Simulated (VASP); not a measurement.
# Rb (Im-3m) in VASP: notebook, part 2 of 2

VASP 6.6.1.

## (3) Single point, PBEsol

This run uses another cell than the first one, of 86.16 Å³/atom.

File INCAR:

```
SYSTEM = Rb
PREC = Accurate
ENCUT = 500
EDIFF = 1E-6
ISMEAR = -1
SIGMA = 0.05
LREAL = .FALSE.
LASPH = .TRUE.
NELM = 120
ALGO = Normal
ISIF = 2
LWAVE = .FALSE.
LCHARG = .TRUE.
GGA = PS
LELF = .TRUE.
LVHAR = .TRUE.
NBANDS = 10
GGA_COMPAT = .FALSE.
```

File KPOINTS:

```
regular mesh
0
G
  11 11 11
  0 0 0
```

File POSCAR:

```
Rb
1.0
    2.7823811584      2.7823811584      2.7823811584
   -2.7823811584      2.7823811584      2.7823811584
   -2.7823811584     -2.7823811584      2.7823811584
Rb
1
Direct
    0.0000000000      0.0000000000      0.0000000000
```

Potentials or basis: VASP PAW PBE potentials, release 64 (Rb_sv).

The run is started by

```console
> cat potpaw_PBE.64/Rb_sv/POTCAR > POTCAR
> mpirun -np 1 vasp_std > vasp.out
```

OUTCAR:

```text
SYSTEM = Rb
   PREC = Accurate
   ENCUT = 500
   EDIFF = 1E-6
   ISMEAR = -1
   LREAL = .FALSE.
   LASPH = .TRUE.
   NELM = 120
   ISIF = 2
   GGA = PS

 ion  position               nearest neighbor table
   1  0.000  0.000  0.000-

  LATTYP: Found a body centered cubic cell.
 ALAT       =     5.5647623168

  Lattice vectors:

 A1 = (   2.7823811584,  -2.7823811584,  -2.7823811584)
 A2 = (   2.7823811584,   2.7823811584,   2.7823811584)
 A3 = (  -2.7823811584,  -2.7823811584,   2.7823811584)

Analysis of symmetry for initial positions (statically):
=====================================================================
 Subroutine PRICEL returns:
 Original cell was already a primitive cell.

 Routine SETGRP: Setting up the symmetry group for a
 body centered cubic supercell.

 Subroutine GETGRP returns: Found 48 space group operations
 (whereof 48 operations were pure point group operations)
 out of a pool of 48 trial point group operations.

The static configuration has the point symmetry O_h .

Analysis of symmetry for dynamics (positions and initial velocities):
=====================================================================
 Subroutine PRICEL returns:
 Original cell was already a primitive cell.

 Routine SETGRP: Setting up the symmetry group for a
 body centered cubic supercell.

 Subroutine GETGRP returns: Found 48 space group operations
 (whereof 48 operations were pure point group operations)
 out of a pool of 48 trial point group operations.

The dynamic configuration has the point symmetry O_h .

 Subroutine INISYM returns: Found 48 space group operations
 (whereof 48 operations are pure point group operations),
 and found     1 'primitive' translations

----------------------------------------------------------------------------------------

                                     Primitive cell

  volume of cell :      86.1608

  direct lattice vectors                    reciprocal lattice vectors
     2.782381158  2.782381158  2.782381158     0.179702194  0.000000000  0.179702194
    -2.782381158  2.782381158  2.782381158    -0.179702194  0.179702194  0.000000000
    -2.782381158 -2.782381158  2.782381158     0.000000000 -0.179702194  0.179702194

  length of vectors
     4.819225532  4.819225532  4.819225532     0.254137281  0.254137281  0.254137281

  position of ions in fractional coordinates (direct lattice)
     0.000000000  0.000000000  0.000000000

  ion indices of the primitive-cell ions
   primitive index   ion index
                 1           1

----------------------------------------------------------------------------------------

 KPOINTS: regular mesh

Automatic generation of k-mesh.
 Grid dimensions read from file:
 generate k-points for:   11   11   11

 Generating k-lattice:

  Cartesian coordinates                     Fractional coordinates (reciprocal lattice)
     0.016336563  0.000000000  0.016336563     0.090909091  0.000000000  0.000000000
    -0.016336563  0.016336563  0.000000000     0.000000000  0.090909091  0.000000000
     0.000000000 -0.016336563  0.016336563     0.000000000  0.000000000  0.090909091

  Length of vectors
     0.023103389  0.023103389  0.023103389

  Shift w.r.t. Gamma in fractional coordinates (k-lattice)
     0.000000000  0.000000000  0.000000000

 Subroutine IBZKPT returns following result:
 ===========================================

 Found     56 irreducible k-points:

 Following reciprocal coordinates:
            Coordinates               Weight
  0.000000  0.000000  0.000000      1.000000
  0.090909  0.000000  0.000000     12.000000
  0.181818  0.000000  0.000000     12.000000
  0.272727  0.000000  0.000000     12.000000
  0.363636  0.000000  0.000000     12.000000
  0.454545  0.000000  0.000000     12.000000
[... 16 lines left out ...]
  0.363636  0.181818  0.090909     48.000000
  0.454545  0.181818  0.090909     48.000000
 [... further k-points ...]
   k-points           NKPTS =     56   k-points in BZ     NKDIM =     56   number of bands    NBANDS=     10
   number of dos      NEDOS =    301   number of ions     NIONS =      1
   total plane-waves  NPLWV =  46656
   dimension x,y,z NGX =    36 NGY =   36 NGZ =   36
   dimension x,y,z NGXF=    72 NGYF=   72 NGZF=   72
   ions per type =               1
   NGX,Y,Z   is equivalent  to a cutoff of  12.42, 12.42, 12.42 a.u.
   NGXF,Y,Z  is equivalent  to a cutoff of  24.84, 24.84, 24.84 a.u.
 SYSTEM =  Rb
   PREC   = accura    normal or accurate (medium, high low for compatibility)
   ISTART =      0    job   : 0-new  1-cont  2-samecut
   ICHARG =      2    charge: 1-file 2-atom 10-const
   ISPIN  =      1    spin polarized calculation?
   LNONCOLLINEAR =      F non collinear calculations
   LSORBIT =      F    spin-orbit coupling
   LASPH  =      T    aspherical Exc in radial PAW
   ENCUT  =  500.0 eV  36.75 Ry    6.06 a.u.   8.79  8.79  8.79*2*pi/ulx,y,z
   NELM   =    120;   NELMIN=  2; NELMDL= -5     # of ELM steps
   EDIFF  = 0.1E-05   stopping-criterion for ELM
   LREAL  =      F    real-space projection
   EDIFFG = 0.1E-04   stopping-criterion for IOM
   NSW    =      0    number of steps for IOM
   IBRION =     -1    ionic relax: 0-MD 1-quasi-New 2-CG
   NFREE  =      0    steps in history (QN), initial steepest desc. (CG)
   ISIF   =      2    stress and relaxation
   ISYM   =      2    0-nonsym 1-usesym 2-fastsym
   POTIM  = 0.5000    time-step for ionic-motion
   TEBEG  =    0.0;   TEEND  =   0.0 temperature during run
   PSTRESS=    0.0 pullay stress
   NELECT =       9.0000    total number of electrons
   NUPDOWN=      -1.0000    fix difference up-down
   EMIN   =  10.00;   EMAX   =-10.00  energy-range for DOS
   EFERMI =   0.00;   METHOD = LEGACY
   ISMEAR =    -1;   SIGMA  =   0.05  broadening in eV -4-tet -1-fermi 0-gaus
   EFERMI_NEDOS =   21; number of points for ismear=-14 and -15
   IALGO  =     38    algorithm
   IMIX   =      4    mixing-type and parameters
     AMIX     =   0.40;   BMIX     =  1.00
     AMIX_MAG =   1.60;   BMIX_MAG =  1.00
  volume/ion in A,a.u.               =      86.16       581.44
  Fermi-wavevector in a.u.,A,eV,Ry     =   0.770996  1.456972  8.087786  0.594436
  Thomas-Fermi vector in A             =   1.872320
   LORBIT       =      0    0 simple, 1 ext, 2 COOP (PROOUT), +10 PAW based schemes
   GGA     = PS    functional components
   LHFCALC =     F    Hartree Fock is set to
   AEXX    =    0.0000 exact exchange contribution
   IVDW    =     0    specifies the selected vdW correction
   LEPSILON=     F    determine dielectric tensor
   LRPA    =     F    only Hartree local field effects (RPA)
 non-spin polarized calculation
  energy-cutoff  :      500.00
  volume of cell :       86.16
 maximum number of plane-waves:      2214
   NGX = 17   NGY = 17   NGZ = 17

 number of electron       9.0000000 magnetization

 Free energy of the ion-electron system (eV)
  ---------------------------------------------------
  ext. energy  EPLUGINS =         0.00000000
  ---------------------------------------------------
  free energy    TOTEN  =        -1.02964109 eV

  energy without entropy =       -1.02328091  energy(sigma->0) =       -1.02646100

 E-fermi :   0.0849     XC(G=0):  -5.6586

 val. band max:        0.0540132355   @ k =   0.4545   0.1818   0.0909
 cond. band min:       0.1221191839   @ k =   0.4545   0.0000   0.0000
 fundamental gap:      0.0681059484
 Fermi energy:         0.0849470526

 k-point     1 :       0.0000    0.0000    0.0000
  band No.  band energies     occupation
      1     -28.7594      2.00000
      2     -12.8003      2.00000
      3     -12.8003      2.00000
      4     -12.8003      2.00000
      5      -1.9808      2.00000
      6       3.7984      0.00000
      7       3.7984      0.00000
      8       3.7984      0.00000
      9       4.7838      0.00000
     10       4.7838      0.00000
[... 287 lines left out ...]
 k-point    24 :       0.4545    0.1818    0.0909
  band No.  band energies     occupation
      1     -28.7536      2.00000
      2     -12.9016      2.00000
      3     -12.8464      2.00000
      4     -12.8144      2.00000
      5       0.0540      1.29983
      6       1.4602      0.00000
      7       2.6073      0.00000
      8       3.8093      0.00000
      9       4.9190      0.00000
     10       5.5414      0.00000

 [... further k-points ...]

------------------------ aborting loop because EDIFF is reached ----------------------------------------

  FORCE on cell =-STRESS in cart. coord.  units (eV):
  Direction    XX          YY          ZZ          XY          YZ          ZX
  --------------------------------------------------------------------------------------
  -------------------------------------------------------------------------------------
  Total       -0.0002578     -0.0002578     -0.0002578      0.0000000     -0.0000000     -0.0000000
  in kB       -0.0047939     -0.0047939     -0.0047939      0.0000000     -0.0000000     -0.0000000
  external PRESSURE =      -0.0047939 kB  Pullay stress =       0.0000000 kB

 VOLUME and BASIS-vectors are now :
 -----------------------------------------------------------------------------
  energy-cutoff  :      500.00
  volume of cell :       86.16
      direct lattice vectors                 reciprocal lattice vectors
     2.782381158  2.782381158  2.782381158     0.179702194  0.000000000  0.179702194
    -2.782381158  2.782381158  2.782381158    -0.179702194  0.179702194  0.000000000
    -2.782381158 -2.782381158  2.782381158     0.000000000 -0.179702194  0.179702194

 POSITION                                       TOTAL-FORCE (eV/Angst)
 -----------------------------------------------------------------------------------
      0.00000      0.00000      0.00000        -0.000000     -0.000000     -0.000000
 -----------------------------------------------------------------------------------
    total drift:                                0.000000      0.000000      0.000000

  FREE ENERGIE OF THE ION-ELECTRON SYSTEM (eV)
  ---------------------------------------------------
  free  energy   TOTEN  =        -1.0296410936 eV

  energy  without entropy=       -1.0232809092  energy(sigma->0) =       -1.02646100
```

OSZICAR:

```text
N       E                     dE             d eps       ncg     rms          rms(c)
DAV:   1     0.419734680636E+02    0.41973E+02   -0.32880E+03  1120   0.643E+02
DAV:   2     0.166606463799E+01   -0.40307E+02   -0.38915E+02  1250   0.124E+02
DAV:   3    -0.925143335304E+00   -0.25912E+01   -0.25849E+01  1510   0.315E+01
DAV:   4    -0.102818884272E+01   -0.10305E+00   -0.10296E+00  1626   0.547E+00
DAV:   5    -0.102997771710E+01   -0.17889E-02   -0.17888E-02  1468   0.607E-01    0.119E+00
DAV:   6    -0.102938347181E+01    0.59425E-03   -0.24831E-03  1648   0.276E-01    0.721E-01
DAV:   7    -0.102955865643E+01   -0.17518E-03   -0.38419E-03  1580   0.347E-01    0.580E-02
DAV:   8    -0.102963292389E+01   -0.74267E-04   -0.13202E-04  1278   0.995E-02    0.182E-02
DAV:   9    -0.102964143511E+01   -0.85112E-05   -0.11866E-05  1644   0.246E-02    0.571E-03
DAV:  10    -0.102964109356E+01    0.34155E-06   -0.35050E-06  1290   0.107E-02
   1 F= -.10296411E+01 E0= -.10264610E+01  d E =-.636018E-02
```

It took 35 s on 1 thread of Intel Xeon 8481C, shared host; peak memory 0.22 GiB.

What came out:

| Item | Value |
| --- | --- |
| Free energy | -1.0296 eV |
| Pressure | 0.0 GPa |
| Band gap on the k mesh | zero (an odd number of electrons rules out a gap without spin polarisation) |

Caveat: the PAW data sets were made with another functional, which shifts forces and pressure a little.

The gap in the log of VASP goes by the Fermi energy; the results here count the filled bands.